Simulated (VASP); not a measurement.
# TiC (Fm-3m) in VASP: single point with LDA

Aim: the single point of TiC with LDA.

Program: VASP 6.6.1. These are calculated values, not measurements. Logs are shortened: lines on timing, memory, paths and dates and some standing lists are left out, and cuts for length are marked.

## Step 1: The cell of the first run

The structure is cubic, space group Fm-3m (No. 225). The conventional cell has a = 4.261 Å, b = 4.261 Å, c = 4.261 Å, α = 90.00°, β = 90.00°, γ = 90.00°. Within 2.8 Å of Ti (site symmetry m-3m) lie 6 C at 2.13 Å. Within 2.8 Å of C (site symmetry m-3m) lie 6 Ti at 2.13 Å.

## Step 2: Single point, LDA

Input file INCAR:

```
PREC = Accurate ; ENCUT = 600
EDIFF = 1E-6 ; ISMEAR = 0
SIGMA = 0.1 ; LREAL = False
LASPH = True ; NELM = 120
ALGO = Normal ; ISIF = 2
LWAVE = False ; LCHARG = True
GGA = CA ; LELF = True
LVHAR = True ; NBANDS = 15
GGA_COMPAT = False
```

Input file KPOINTS:

```
regular mesh
0
Gamma
  16 16 16
```

Input file POSCAR:

```
TiC
1.0
    0.0000000000      2.1303879262      2.1303879262
    2.1303879262      0.0000000000      2.1303879262
    2.1303879262      2.1303879262      0.0000000000
Ti C
1 1
Direct
    0.0000000000      0.0000000000      0.0000000000
    0.5000000000      0.5000000000      0.5000000000
```

Potentials or basis: VASP PAW LDA potentials, release 64 (Ti_sv, C).

Run with:

```bash
cat potpaw_LDA.64/Ti_sv/POTCAR potpaw_LDA.64/C/POTCAR > POTCAR
mpirun -np 1 vasp_std > vasp.out
```

OUTCAR:

```text
PREC = Accurate
   ENCUT = 600
   EDIFF = 1E-6
   ISMEAR = 0
   LREAL = False
   LASPH = True
   NELM = 120
   ISIF = 2
   GGA = CA

 ion  position               nearest neighbor table
   1  0.000  0.000  0.000-   2 2.13   2 2.13   2 2.13   2 2.13   2 2.13   2 2.13
   2  0.500  0.500  0.500-   1 2.13   1 2.13   1 2.13   1 2.13   1 2.13   1 2.13

  LATTYP: Found a face centered cubic cell.
 ALAT       =     4.2607758524

  Lattice vectors:

 A1 = (   0.0000000000,   2.1303879262,   2.1303879262)
 A2 = (   2.1303879262,   0.0000000000,   2.1303879262)
 A3 = (   2.1303879262,   2.1303879262,   0.0000000000)

Analysis of symmetry for initial positions (statically):
=====================================================================
 Subroutine PRICEL returns:
 Original cell was already a primitive cell.

 Routine SETGRP: Setting up the symmetry group for a
 face centered cubic supercell.

 Subroutine GETGRP returns: Found 48 space group operations
 (whereof 48 operations were pure point group operations)
 out of a pool of 48 trial point group operations.

The static configuration has the point symmetry O_h .

Analysis of symmetry for dynamics (positions and initial velocities):
=====================================================================
 Subroutine PRICEL returns:
 Original cell was already a primitive cell.

 Routine SETGRP: Setting up the symmetry group for a
 face centered cubic supercell.

 Subroutine GETGRP returns: Found 48 space group operations
 (whereof 48 operations were pure point group operations)
 out of a pool of 48 trial point group operations.

The dynamic configuration has the point symmetry O_h .

 Subroutine INISYM returns: Found 48 space group operations
 (whereof 48 operations are pure point group operations),
 and found     1 'primitive' translations

----------------------------------------------------------------------------------------

                                     Primitive cell

  volume of cell :      19.3378

  direct lattice vectors                    reciprocal lattice vectors
     0.000000000  2.130387926  2.130387926    -0.234699039  0.234699039  0.234699039
     2.130387926  0.000000000  2.130387926     0.234699039 -0.234699039  0.234699039
     2.130387926  2.130387926  0.000000000     0.234699039  0.234699039 -0.234699039

  length of vectors
     3.012823498  3.012823498  3.012823498     0.406510661  0.406510661  0.406510661

  position of ions in fractional coordinates (direct lattice)
     0.000000000  0.000000000  0.000000000
     0.500000000  0.500000000  0.500000000

  ion indices of the primitive-cell ions
   primitive index   ion index
                 1           1
[... 86 lines left out ...]
   EMIN   =  10.00;   EMAX   =-10.00  energy-range for DOS
   EFERMI =   0.00;   METHOD = LEGACY
   ISMEAR =     0;   SIGMA  =   0.10  broadening in eV -4-tet -1-fermi 0-gaus
   EFERMI_NEDOS =   21; number of points for ismear=-14 and -15
   IALGO  =     38    algorithm
   IMIX   =      4    mixing-type and parameters
     AMIX     =   0.40;   BMIX     =  1.00
     AMIX_MAG =   1.60;   BMIX_MAG =  1.00
  volume/ion in A,a.u.               =       9.67        65.25
  Fermi-wavevector in a.u.,A,eV,Ry     =   1.536902  2.904323 32.137877  2.362067
  Thomas-Fermi vector in A             =   2.643486
   LORBIT       =      0    0 simple, 1 ext, 2 COOP (PROOUT), +10 PAW based schemes
   GGA     = CA    functional components
   LHFCALC =     F    Hartree Fock is set to
   AEXX    =    0.0000 exact exchange contribution
   IVDW    =     0    specifies the selected vdW correction
   LEPSILON=     F    determine dielectric tensor
   LRPA    =     F    only Hartree local field effects (RPA)
 non-spin polarized calculation
 Gauss-broadening in eV      SIGMA  =   0.10
  energy-cutoff  :      600.00
  volume of cell :       19.34
 maximum number of plane-waves:       660
   NGX = 13   NGY = 13   NGZ = 13

 number of electron      16.0000003 magnetization

 Free energy of the ion-electron system (eV)
  ---------------------------------------------------
  ext. energy  EPLUGINS =         0.00000000
  ---------------------------------------------------
  free energy    TOTEN  =       -20.53986028 eV

  energy without entropy =      -20.53802317  energy(sigma->0) =      -20.53894173

 E-fermi :   9.8116     XC(G=0): -13.2320

 val. band max:        9.7950659671   @ k =   0.1250   0.0625   0.0000
 cond. band min:       9.8640682105   @ k =   0.5000   0.5000   0.0000
 fundamental gap:      0.0690022434
 Fermi energy:         9.8116284753

 k-point     1 :       0.0000    0.0000    0.0000
  band No.  band energies     occupation
      1     -45.9113      2.00000
      2     -22.2877      2.00000
      3     -22.2877      2.00000
      4     -22.2877      2.00000
      5      -2.6061      2.00000
      6      10.4744      0.00000
      7      10.4744      0.00000
      8      10.4744      0.00000
      9      11.5787      0.00000
     10      11.5787      0.00000
     11      11.5788      0.00000
     12      11.6460      0.00000
     13      11.6460      0.00000
     14      21.1764      0.00000
[... 401 lines left out ...]
      2     -22.3461      2.00000
      3     -22.3038      2.00000
      4     -22.2890      2.00000
      5      -2.3560      2.00000
      6       9.5793      1.99898
      7       9.7395      1.69229
      8       9.7880      1.26189
      9      10.5934      0.00000
     10      11.2497      0.00000
     11      12.1832      0.00000
     12      12.8193      0.00000
     13      13.7174      0.00000
     14      21.5500      0.00000
     15      24.2152      0.00000

 [... further k-points ...]

------------------------ aborting loop because EDIFF is reached ----------------------------------------

  FORCE on cell =-STRESS in cart. coord.  units (eV):
  Direction    XX          YY          ZZ          XY          YZ          ZX
  --------------------------------------------------------------------------------------
  -------------------------------------------------------------------------------------
  Total        0.0708339      0.0708339      0.0708339     -0.0000000      0.0000000     -0.0000000
  in kB        5.8687523      5.8687523      5.8687523     -0.0000000      0.0000000     -0.0000000
  external PRESSURE =       5.8687523 kB  Pullay stress =       0.0000000 kB

 VOLUME and BASIS-vectors are now :
 -----------------------------------------------------------------------------
  energy-cutoff  :      600.00
  volume of cell :       19.34
      direct lattice vectors                 reciprocal lattice vectors
     0.000000000  2.130387926  2.130387926    -0.234699039  0.234699039  0.234699039
     2.130387926  0.000000000  2.130387926     0.234699039 -0.234699039  0.234699039
     2.130387926  2.130387926  0.000000000     0.234699039  0.234699039 -0.234699039

 POSITION                                       TOTAL-FORCE (eV/Angst)
 -----------------------------------------------------------------------------------
      0.00000      0.00000      0.00000         0.000000     -0.000000      0.000000
      2.13039      2.13039      2.13039        -0.000000      0.000000     -0.000000
 -----------------------------------------------------------------------------------
    total drift:                                0.000000     -0.000000     -0.000000

  FREE ENERGIE OF THE ION-ELECTRON SYSTEM (eV)
  ---------------------------------------------------
  free  energy   TOTEN  =       -20.5398602803 eV

  energy  without entropy=      -20.5380231723  energy(sigma->0) =      -20.53894173
```

OSZICAR:

```text
N       E                     dE             d eps       ncg     rms          rms(c)
DAV:   1     0.123204643553E+03    0.12320E+03   -0.88208E+03  4358   0.141E+03
DAV:   2    -0.180604048443E+02   -0.14127E+03   -0.13221E+03  4665   0.353E+02
DAV:   3    -0.257087616137E+02   -0.76484E+01   -0.75236E+01  5633   0.792E+01
DAV:   4    -0.259692706854E+02   -0.26051E+00   -0.26031E+00  5435   0.133E+01
DAV:   5    -0.259761181953E+02   -0.68475E-02   -0.68465E-02  5676   0.184E+00    0.190E+01
DAV:   6    -0.211504965136E+02    0.48256E+01   -0.11503E+01  6262   0.566E+01    0.679E+00
DAV:   7    -0.205790562684E+02    0.57144E+00   -0.20205E+00  5117   0.205E+01    0.526E+00
DAV:   8    -0.205494262801E+02    0.29630E-01   -0.11606E-01  4951   0.374E+00    0.318E+00
DAV:   9    -0.205430868384E+02    0.63394E-02   -0.77549E-02  5726   0.326E+00    0.775E-01
DAV:  10    -0.205412581600E+02    0.18287E-02   -0.10074E-02  5792   0.143E+00    0.562E-01
DAV:  11    -0.205398993554E+02    0.13588E-02   -0.26284E-03  4966   0.727E-01    0.115E-01
DAV:  12    -0.205398701770E+02    0.29178E-04   -0.26850E-04  4952   0.180E-01    0.451E-02
DAV:  13    -0.205398605036E+02    0.96735E-05   -0.20122E-05  5449   0.399E-02    0.651E-03
DAV:  14    -0.205398602803E+02    0.22323E-06   -0.46042E-07  3515   0.611E-03
   1 F= -.20539860E+02 E0= -.20538942E+02  d E =-.183711E-02
```

Wall time 32 s (1 thread of Intel Xeon (Emerald Rapids), shared host); peak memory 0.17 GiB.

Results:

* Free energy: -20.5399 eV
* Pressure: 0.6 GPa
* Band gap on the k mesh: zero (bands 8 and 9 overlap by 1.07 eV)

The gap in the log of VASP goes by the Fermi energy; the results here count the filled bands.